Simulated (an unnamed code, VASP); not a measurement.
**Two plane-wave programs on KF**

```
K F
1.0
     0.00000    2.65419    2.65419
     2.65419    0.00000    2.65419
     2.65419    2.65419    0.00000
K F
1 1
Direct
  0.00000 0.00000 0.00000
  0.50000 0.50000 0.50000
```

Alike in both runs: functional PBEsol; k mesh 16 × 16 × 16; occupations fermi-dirac, width 0.05 eV; no spin polarisation.

The unnamed code relaxed the structure, and its values are those at the end. VASP's run is a single point on that final structure, the one shown.

|  | VASP | unnamed code |
| --- | --- | --- |
| version | VASP 6.6.1 | unnamed code |
| potentials or method | VASP PAW PBE potentials, release 64 (K_sv, F) | PAW with the unnamed code's default frozen-core files, scalar-relativistic |
| plane-wave cutoff (eV) | 520 | 420 |
| valence electrons in the cell | 16 | 16 |

VASP gave:

| Quantity | Value |
| --- | --- |
| gap on the k mesh at the Fermi level (eV) | 6.13 |
| pressure (GPa) | 0.0 |

Task: Estimate the unnamed code's values.

Result: gap on the k mesh at the Fermi level (eV): 6.15; pressure (GPa): 0.0.

VASP's potentials were made for PBE, not for PBEsol.

Time and hardware:

- unnamed code: 10 s of wall time on 1 thread of an Arm Neoverse V2, started by `dft run input.yaml --threads 1 --pin off --max-ram 3072MiB --backend cpu --events-out ev --progress --plain --runs-dir out`.

Each time is that of a single run on a host shared with other jobs, which can slow it. The unnamed code's time covers its whole relaxation, of 3 steps. The unnamed code was a development build.
